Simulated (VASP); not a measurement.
Wanted: the native input for a VASP 6.6.1 run.

```yaml
Task: single point
Functional: LDA
Potentials_or_basis: VASP PAW LDA potentials, release 64 (Zr_sv, N)
Cutoff: 520 eV
k_mesh: 3 × 3 × 3
Occupations: fermi-dirac, width 0.3 eV
Spin: no spin polarisation
Dipole_correction: no
Further_INCAR_settings: ALGO = Normal; EDIFF = 1e-06; NBANDS = 70
```

The structure of Zr2N lies in POSCAR:

```
Zr2N
1.0
    5.5877350000      0.0000000000      0.0000000000
    0.0000000000      5.5877350000      0.0000000000
    0.0000000000      0.0000000000      6.8291300000
Zr N
8 4
Direct
    0.2946811186      0.2766952978      0.0060769088
    0.6737792683      0.7285778585     -0.0062672698
    0.8155182735      0.2125906114      0.2408359484
    0.2062911001      0.7944005934      0.2540440730
    0.3181253227      0.2964707525      0.4975450753
    0.7250701760      0.6983509418      0.4876463034
    0.8229989432      0.1970207964      0.7534048993
    0.1943363456      0.8093082439      0.7694977252
    0.0080891452      0.0279003926      0.0092544731
    0.5021533770      0.4884089886      0.2408945210
   -0.0083933830     -0.0047067372      0.4913510213
    0.5003816394      0.4616897544      0.7648851318
```

These files were run (other wordings do the same):

INCAR

```
SYSTEM = Zr2N
PREC = Accurate
ENCUT = 520
EDIFF = 1E-6
ISMEAR = -1
SIGMA = 0.3
LREAL = .FALSE.
LASPH = .TRUE.
NELM = 60
ALGO = Normal
ISIF = 2
LWAVE = .FALSE.
LCHARG = .FALSE.
NBANDS = 70
```

KPOINTS

```
regular mesh
0
G
  3 3 3
  0 0 0
```

Potentials or basis: VASP PAW LDA potentials, release 64 (Zr_sv, N).

Launch:

```bash
$ cat potpaw_LDA.64/Zr_sv/POTCAR potpaw_LDA.64/N/POTCAR > POTCAR
$ mpirun -np 1 vasp_std > vasp.out
```

Results of the run:

- Pressure: -17.5 GPa
- Largest force: 2.502 eV/Å
- Band gap on the k mesh: zero (band 58 reaches 8.81 eV, above the bottom of band 59 at 8.34 eV)

Caveat: the k points lie up to 0.37 Å⁻¹ apart; forces of over 1 eV/Å act on the atoms, so gaps and moduli don't describe the material at rest.

Wall time 2.2 min on 1 thread of Intel(R) Xeon(R) 6975P-C (Granite Rapids), on a shared host, peak memory 0.32 GiB.
